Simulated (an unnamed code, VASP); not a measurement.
# ScBPt3: VASP beside the unnamed code

File INCAR:

```
  PREC = Accurate
  ENCUT = 520
  EDIFF = 1E-7
  ISMEAR = 0
  SIGMA = 0.15
  LREAL = False
  LASPH = True
  NELM = 80
  ALGO = Fast
  ISIF = 2
  LWAVE = False
  LCHARG = False
  GGA = PE
  NBANDS = 30
```

Contents of KPOINTS:

```
Automatic mesh
0
Gamma
  12 12 12
```

Contents of POSCAR:

```
ScBPt3
1.0
    4.2545356034      0.0000000000      0.0000000000
    0.0000000000      4.2545356034      0.0000000000
    0.0000000000      0.0000000000      4.2545356034
Sc B Pt
1 1 3
Direct
    0.0598322508      0.0598322508      0.0000000000
    0.5000000000      0.5000000000      0.5000000000
    0.0000000000      0.5000000000      0.5000000000
    0.5000000000      0.5000000000      0.0000000000
    0.5000000000      0.0000000000      0.5000000000
```

Input for the unnamed code:

```yaml
crystal:
  lattice:
    - [4.2545356034, 0.0, 0.0]
    - [0.0, 4.2545356034, 0.0]
    - [0.0, 0.0, 4.2545356034]
  atoms:
    - { symbol: Sc, position: [0.0598322508, 0.0598322508, 0.0] }
    - { symbol: B, position: [0.5, 0.5, 0.5] }
    - { symbol: Pt, position: [0.0, 0.5, 0.5] }
    - { symbol: Pt, position: [0.5, 0.5, 0.0] }
    - { symbol: Pt, position: [0.5, 0.0, 0.5] }
basis:
  ecutwfc: 420
kpoints:
  mp_grid: { grid: [12, 12, 12] }
hamiltonian:
  xc: pbe
scf:
  occupations: { method: gaussian, width: 0.15 }
output:
  forces: true
  stress: true
  eigenvalues: true
  write_density: true
  write_potential: true
  elf: true
  volumetric_format: npy
```

Alike in both runs: task single point; functional PBE; k mesh 12 × 12 × 12; occupations gaussian, width 0.15 eV; no spin polarisation.

```csv
,VASP,unnamed code
version,VASP 6.6.1,unnamed code
potentials or method,"VASP PAW PBE potentials, release 64 (Sc_sv, B, Pt)","scalar-relativistic, plane waves, PAW"
plane-wave cutoff (eV),520,420
valence electrons in the cell,44,68
```

|  | VASP | unnamed code | unnamed code less VASP |
| --- | --- | --- | --- |
| gap on the k mesh at the Fermi level (eV) | none | none | - |
| pressure (GPa) | 2.8 | 2.7 | -0.07 |
| traceless stress, the component that is largest in VASP (GPa) | 1.12 | 1.09 | -0.034 |
| rms of the force components (eV/Å) | 0.354 | 0.347 | -0.0067 |

Atom by atom the forces differ by 0.007 eV/Å (rms over components). A gap of «none» marks a metal or a gap that the smearing closes. The functional is the same, so the differences come from potentials, cutoffs and numerics. VASP's potentials hold 44 valence electrons a cell and the unnamed code's 68, so a difference there can come from the potentials and not from the codes.

Neither program's run includes spin-orbit coupling.

Run times:

- unnamed code: 107 s of wall time on 1 thread of an Arm Neoverse V1, started by `dft run input.yaml --threads 1 --pin off --max-ram 2560MiB --backend cpu --events-out ev --progress --plain --runs-dir out`.

Each run was timed once on a host shared with other jobs, which can slow it. A run may also have computed things that aren't shown. The unnamed code was a development build. These times show the scale of the cost.
